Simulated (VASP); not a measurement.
# Si (P6_222) in VASP: single point with PBE

Aim: the single point of Si with PBE.

Program: VASP 6.6.1. These are calculated values, not measurements. Logs are shortened: lines on timing, memory, paths and dates and some standing lists are left out, and cuts for length are marked.

### Step 1. The cell of the first run

It takes space group P6_222 (No. 180, hexagonal). Conventional cell: a = 3.553 Å, b = 3.553 Å, c = 3.994 Å, α = 90.00°, β = 90.00°, γ = 120.00°. Si (site symmetry 222) has 4 Si at 2.22 Å within 2.9 Å.

### Step 2. Single point, PBE

The input, INCAR:

```
SYSTEM = Si
  ALGO = Normal
  EDIFF = 1E-6
  ENCUT = 500
  GGA = PE
  GGA_COMPAT = .False.
  ISIF = 2
  ISMEAR = 0
  LASPH = .True.
  LCHARG = .False.
  LREAL = .False.
  LWAVE = .False.
  NBANDS = 13
  NELM = 120
  PREC = Accurate
  SIGMA = 0.1
```

The input, KPOINTS:

```
k-points
0
Gamma
  6 6 4
  0 0 0
```

The input, POSCAR:

```
Si
1.0
    3.5532223100      0.0000000000      0.0000000000
   -1.7766111600      3.0771807900      0.0000000000
    0.0000000000      0.0000000000      3.9935542000
Si
3
Direct
    0.0000000000      0.5000000000      0.6666666700
    0.5000000000      0.5000000000      0.3333333300
    0.5000000000      0.0000000000      0.0000000000
```

Potentials or basis: VASP PAW PBE potentials, release 64 (Si).

Run with:

```console
cat potpaw_PBE.64/Si/POTCAR > POTCAR
mpirun -np 1 vasp_std > vasp.out
```

OUTCAR:

```text
SYSTEM = Si
   EDIFF = 1E-6
   ENCUT = 500
   GGA = PE
   ISIF = 2
   ISMEAR = 0
   LASPH = .True.
   LREAL = .False.
   NELM = 120
   PREC = Accurate

 ion  position               nearest neighbor table
   1  0.000  0.500  0.667-   3 2.22   3 2.22   2 2.22   2 2.22
   2  0.500  0.500  0.333-   3 2.22   3 2.22   1 2.22   1 2.22
   3  0.500  0.000  0.000-   1 2.22   1 2.22   2 2.22   2 2.22

  LATTYP: Found a hexagonal cell.
 ALAT       =     3.5532223100
 C/A-ratio  =     1.1239246666

  Lattice vectors:

 A1 = (   3.5532223100,   0.0000000000,   0.0000000000)
 A2 = (  -1.7766111600,   3.0771807900,   0.0000000000)
 A3 = (   0.0000000000,   0.0000000000,   3.9935542000)

Analysis of symmetry for initial positions (statically):
=====================================================================
 Subroutine PRICEL returns:
 Original cell was already a primitive cell.

 Routine SETGRP: Setting up the symmetry group for a
 hexagonal supercell.

 Subroutine GETGRP returns: Found 12 space group operations
 (whereof  4 operations were pure point group operations)
 out of a pool of 24 trial point group operations.

The static configuration has the point symmetry D_2 .
 The point group associated with its full space group is D_6 .

Analysis of symmetry for dynamics (positions and initial velocities):
=====================================================================
 Subroutine PRICEL returns:
 Original cell was already a primitive cell.

 Routine SETGRP: Setting up the symmetry group for a
 hexagonal supercell.

 Subroutine GETGRP returns: Found 12 space group operations
 (whereof  4 operations were pure point group operations)
 out of a pool of 24 trial point group operations.

The dynamic configuration has the point symmetry D_2 .
 The point group associated with its full space group is D_6 .

 Subroutine INISYM returns: Found 12 space group operations
 (whereof  4 operations are pure point group operations),
 and found     1 'primitive' translations

----------------------------------------------------------------------------------------

                                     Primitive cell

  volume of cell :      43.6652

  direct lattice vectors                    reciprocal lattice vectors
     3.553222310  0.000000000  0.000000000     0.281434685  0.162486391  0.000000000
    -1.776611160  3.077180790  0.000000000     0.000000000  0.324972781  0.000000000
     0.000000000  0.000000000  3.993554200     0.000000000  0.000000000  0.250403513

  length of vectors
     3.553222310  3.553222316  3.993554200     0.324972782  0.324972781  0.250403513

  position of ions in fractional coordinates (direct lattice)
     0.000000000  0.500000000  0.666666670
     0.500000000  0.500000000  0.333333330
     0.500000000  0.000000000  0.000000000

  ion indices of the primitive-cell ions
   primitive index   ion index
                 1           1
                 2           2
                 3           3

----------------------------------------------------------------------------------------

 KPOINTS: k-points

Automatic generation of k-mesh.
 Grid dimensions read from file:
 generate k-points for:    6    6    4

 Generating k-lattice:

  Cartesian coordinates                     Fractional coordinates (reciprocal lattice)
     0.046905781  0.027081065  0.000000000     0.166666667  0.000000000  0.000000000
     0.000000000  0.054162130  0.000000000     0.000000000  0.166666667  0.000000000
     0.000000000  0.000000000  0.062600878     0.000000000  0.000000000  0.250000000

  Length of vectors
     0.054162130  0.054162130  0.062600878

  Shift w.r.t. Gamma in fractional coordinates (k-lattice)
     0.000000000  0.000000000  0.000000000

 Subroutine IBZKPT returns following result:
 ===========================================

 Found     21 irreducible k-points:

 Following reciprocal coordinates:
            Coordinates               Weight
  0.000000  0.000000  0.000000      1.000000
  0.166667  0.000000  0.000000      6.000000
  0.333333  0.000000  0.000000      6.000000
  0.500000  0.000000  0.000000      3.000000
  0.166667  0.166667  0.000000      6.000000
  0.333333  0.166667  0.000000     12.000000
[... 13 lines left out ...]
  0.333333  0.166667  0.500000     12.000000
  0.333333  0.333333  0.500000      2.000000
   k-points           NKPTS =     21   k-points in BZ     NKDIM =     21   number of bands    NBANDS=     13
   number of dos      NEDOS =    301   number of ions     NIONS =      3
   total plane-waves  NPLWV =  23520
   dimension x,y,z NGX =    28 NGY =   28 NGZ =   30
   dimension x,y,z NGXF=    56 NGYF=   56 NGZF=   60
   ions per type =               3
   NGX,Y,Z   is equivalent  to a cutoff of  13.10, 13.10, 12.49 a.u.
   NGXF,Y,Z  is equivalent  to a cutoff of  26.20, 26.20, 24.98 a.u.
 SYSTEM =  Si
   PREC   = accura    normal or accurate (medium, high low for compatibility)
   ISTART =      0    job   : 0-new  1-cont  2-samecut
   ICHARG =      2    charge: 1-file 2-atom 10-const
   ISPIN  =      1    spin polarized calculation?
   LNONCOLLINEAR =      F non collinear calculations
   LSORBIT =      F    spin-orbit coupling
   LASPH  =      T    aspherical Exc in radial PAW
   ENCUT  =  500.0 eV  36.75 Ry    6.06 a.u.   6.48  6.48  7.28*2*pi/ulx,y,z
   NELM   =    120;   NELMIN=  2; NELMDL= -5     # of ELM steps
   EDIFF  = 0.1E-05   stopping-criterion for ELM
   LREAL  =      F    real-space projection
   EDIFFG = 0.1E-04   stopping-criterion for IOM
   NSW    =      0    number of steps for IOM
   IBRION =     -1    ionic relax: 0-MD 1-quasi-New 2-CG
   NFREE  =      0    steps in history (QN), initial steepest desc. (CG)
   ISIF   =      2    stress and relaxation
   ISYM   =      2    0-nonsym 1-usesym 2-fastsym
   POTIM  = 0.5000    time-step for ionic-motion
   TEBEG  =    0.0;   TEEND  =   0.0 temperature during run
   PSTRESS=    0.0 pullay stress
   NELECT =      12.0000    total number of electrons
   NUPDOWN=      -1.0000    fix difference up-down
   EMIN   =  10.00;   EMAX   =-10.00  energy-range for DOS
   EFERMI =   0.00;   METHOD = LEGACY
   ISMEAR =     0;   SIGMA  =   0.10  broadening in eV -4-tet -1-fermi 0-gaus
   EFERMI_NEDOS =   21; number of points for ismear=-14 and -15
   IALGO  =     38    algorithm
   IMIX   =      4    mixing-type and parameters
     AMIX     =   0.40;   BMIX     =  1.00
     AMIX_MAG =   1.60;   BMIX_MAG =  1.00
  volume/ion in A,a.u.               =      14.56        98.22
  Fermi-wavevector in a.u.,A,eV,Ry     =   1.064364  2.011357 15.413647  1.132871
  Thomas-Fermi vector in A             =   2.199880
   LORBIT       =      0    0 simple, 1 ext, 2 COOP (PROOUT), +10 PAW based schemes
   GGA     = PE    functional components
   LHFCALC =     F    Hartree Fock is set to
   AEXX    =    0.0000 exact exchange contribution
   IVDW    =     0    specifies the selected vdW correction
   LEPSILON=     F    determine dielectric tensor
   LRPA    =     F    only Hartree local field effects (RPA)
 non-spin polarized calculation
 Gauss-broadening in eV      SIGMA  =   0.10
  energy-cutoff  :      500.00
  volume of cell :       43.67
 maximum number of plane-waves:      1121
 NGX is ok and might be reduce to    28
   NGX = 13   NGY = 13   NGZ = 15

 number of electron      12.0000000 magnetization

 Free energy of the ion-electron system (eV)
  ---------------------------------------------------
  ext. energy  EPLUGINS =         0.00000000
  ---------------------------------------------------
  free energy    TOTEN  =       -14.69021880 eV

  energy without entropy =      -14.68877455  energy(sigma->0) =      -14.68949668

 E-fermi :   9.6907     XC(G=0): -10.9172

 val. band max:        9.6844794239   @ k =   0.0000   0.0000   0.2500
 cond. band min:       9.8208359383   @ k =   0.5000   0.0000   0.0000
 fundamental gap:      0.1363565144
 Fermi energy:         9.6906576692

 k-point     1 :       0.0000    0.0000    0.0000
  band No.  band energies     occupation
      1      -4.7105      2.00000
      2       3.8311      2.00000
      3       3.8311      2.00000
      4       6.7568      2.00000
      5       9.5537      1.94720
      6       9.5537      1.94720
      7      11.3434      0.00000
      8      11.3434      0.00000
      9      13.3523      0.00000
     10      15.4171      0.00000
     11      15.4171      0.00000
     12      16.7442      0.00000
     13      18.7570      0.00000

 k-point     2 :       0.1667    0.0000    0.0000
  band No.  band energies     occupation
      1      -4.3094      2.00000
      2       3.8267      2.00000
      3       4.1628      2.00000
      4       5.4039      2.00000
      5       7.9025      2.00000
      6       8.4192      2.00000
      7      12.2555      0.00000
      8      13.2717      0.00000
      9      13.9889      0.00000
     10      14.3852      0.00000
     11      15.3920      0.00000
     12      16.7166      0.00000
     13      17.0859      0.00000

 k-point     3 :       0.3333    0.0000    0.0000
  band No.  band energies     occupation
      1      -3.1381      2.00000
      2       1.6888      2.00000
      3       5.0430      2.00000
      4       5.4862      2.00000
      5       6.7454      2.00000
      6       7.3956      2.00000
      7      10.4157      0.00000
      8      11.2210      0.00000
      9      15.2801      0.00000
     10      15.4178      0.00000
     11      15.9235      0.00000
     12      16.6286      0.00000
     13      17.0812      0.00000
[... 257 lines left out ...]
 k-point    20 :       0.3333    0.1667    0.5000
  band No.  band energies     occupation
      1      -0.1608      2.00000
      2       0.2394      2.00000
      3       2.3920      2.00000
      4       3.3447      2.00000
      5       5.6929      2.00000
      6       6.2128      2.00000
      7      12.5350      0.00000
      8      12.8130      0.00000
      9      15.4677      0.00000
     10      17.4466      0.00000
     11      17.7636      0.00000
     12      18.6069      0.00000
     13      18.6894      0.00000

 k-point    21 :       0.3333    0.3333    0.5000
  band No.  band energies     occupation
      1       0.7036      2.00000
      2       1.5386      2.00000
      3       1.5386      2.00000
      4       2.7039      2.00000
      5       4.5713      2.00000
      6       4.5713      2.00000
      7      15.2573      0.00000
      8      15.2573      0.00000
      9      15.8694      0.00000
     10      15.9192      0.00000
     11      17.4207      0.00000
     12      17.4207      0.00000
     13      19.5730      0.00000

------------------------ aborting loop because EDIFF is reached ----------------------------------------

  FORCE on cell =-STRESS in cart. coord.  units (eV):
  Direction    XX          YY          ZZ          XY          YZ          ZX
  --------------------------------------------------------------------------------------
  -------------------------------------------------------------------------------------
  Total        9.8580095      9.8580095      7.4705094     -0.0000000      0.0000000      0.0000000
  in kB      361.7135990    361.7136000    274.1105944     -0.0000006      0.0000000      0.0000000
  external PRESSURE =     332.5125978 kB  Pullay stress =       0.0000000 kB

 VOLUME and BASIS-vectors are now :
 -----------------------------------------------------------------------------
  energy-cutoff  :      500.00
  volume of cell :       43.67
      direct lattice vectors                 reciprocal lattice vectors
     3.553222310  0.000000000  0.000000000     0.281434685  0.162486391  0.000000000
    -1.776611160  3.077180790  0.000000000     0.000000000  0.324972781  0.000000000
     0.000000000  0.000000000  3.993554200     0.000000000  0.000000000  0.250403513

 POSITION                                       TOTAL-FORCE (eV/Angst)
 -----------------------------------------------------------------------------------
     -0.88831      1.53859      2.66237         0.000000     -0.000000      0.000000
      0.88831      1.53859      1.33118         0.000000     -0.000000     -0.000000
      1.77661      0.00000      0.00000        -0.000000      0.000000      0.000000
 -----------------------------------------------------------------------------------
    total drift:                               -0.000000      0.000000      0.000000

  FREE ENERGIE OF THE ION-ELECTRON SYSTEM (eV)
  ---------------------------------------------------
  free  energy   TOTEN  =       -14.6902188028 eV

  energy  without entropy=      -14.6887745478  energy(sigma->0) =      -14.68949668
```

Wall time 14 s (1 thread of Intel Xeon 8259CL, shared host); peak memory 0.15 GiB.

What came out:

| Item | Value |
| --- | --- |
| Free energy | -14.6902 eV |
| Pressure | 33.3 GPa |
| Band gap on the k mesh | zero (band 6 reaches 9.91 eV, above the bottom of band 7 at 9.04 eV) |

Stress tensor (GPa, compression positive):
```
36.17  0.00  0.00
 0.00 36.17  0.00
 0.00  0.00 27.41
```

Caveat: the k points lie up to 0.39 Å⁻¹ apart.
